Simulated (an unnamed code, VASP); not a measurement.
Given: the input of a run of VASP 6.6.1 on TiTe.

Contents of INCAR:

```
SYSTEM = TiTe
PREC = Accurate
ENCUT = 500
EDIFF = 1E-6
ISMEAR = -1
SIGMA = 0.05
LREAL = .False.
LASPH = .True.
NELM = 120
ALGO = Normal
ISIF = 2
LWAVE = .False.
LCHARG = .True.
GGA = PE
LELF = .True.
LVHAR = .True.
NBANDS = 16
GGA_COMPAT = .False.
```

The input KPOINTS:

```
Automatic mesh
0
Gamma
  7 7 7
  0 0 0
```

Contents of POSCAR:

```
TiTe
1.0
    3.6067226332      0.0000000000      0.0000000000
    0.0000000000      3.6067226332      0.0000000000
    0.0000000000      0.0000000000      3.6067226332
Ti Te
1 1
Direct
    0.0000000000      0.0000000000      0.0000000000
    0.5000000000      0.5000000000      0.5000000000
```

Potentials or basis: VASP PAW PBE potentials, release 64 (Ti_sv, Te).

The run is started by

```sh
$ cat potpaw_PBE.64/Ti_sv/POTCAR potpaw_PBE.64/Te/POTCAR > POTCAR
$ mpirun -np 1 vasp_std > vasp.out
```

**Question.** Set up the same calculation for the unnamed code. Potentials there: unnamed-code PAW.

**Answer.** As run (the cutoff follows the program's own potentials):

Contents of input.yaml:

```yaml
crystal:
  lattice:
    - [3.6067226332, 0.0, 0.0]
    - [0.0, 3.6067226332, 0.0]
    - [0.0, 0.0, 3.6067226332]
  atoms:
    - { symbol: Ti, position: [0.0, 0.0, 0.0] }
    - { symbol: Te, position: [0.5, 0.5, 0.5] }
hamiltonian:
  xc: pbe
  pseudopotentials: { kind: paw }
kpoints:
  mp_grid: { grid: [7, 7, 7] }
scf:
  occupations: { method: fermi_dirac, width: 0.05 }
output:
  forces: true
  stress: true
  eigenvalues: true
```

Potentials or basis: unnamed-code PAW.

Launch:

```console
$ dft run input.yaml --threads 1 --pin off --max-ram 3584MiB --backend cpu --events-out ev --progress --plain --runs-dir out
```

Both were run:

|  | VASP | unnamed code | unnamed code less VASP |
| --- | --- | --- | --- |
| gap on the k mesh at the Fermi level (eV) | none | none | - |
| pressure (GPa) | -10.2 | -10.2 | -0.02 |

A gap of «none» marks a metal or a gap that the smearing closes. With one functional, cell and mesh, what is left measures potentials, basis and numerics. VASP's potentials hold 18 valence electrons a cell and the unnamed code's 28, so a difference there can come from the potentials and not from the codes.

Spin-orbit coupling is off throughout.

Time and hardware:

- unnamed code: 0.74 s of wall time on 2 threads of an Arm Neoverse V1, started by `dft run input.yaml --threads 2 --pin off --max-ram 5632MiB --backend cpu --events-out ev --progress --plain --runs-dir out`.

Each run was timed once on a shared host, so it is rough. A run may also have computed things that aren't shown. The unnamed code was a development build. These times show the scale of the cost.
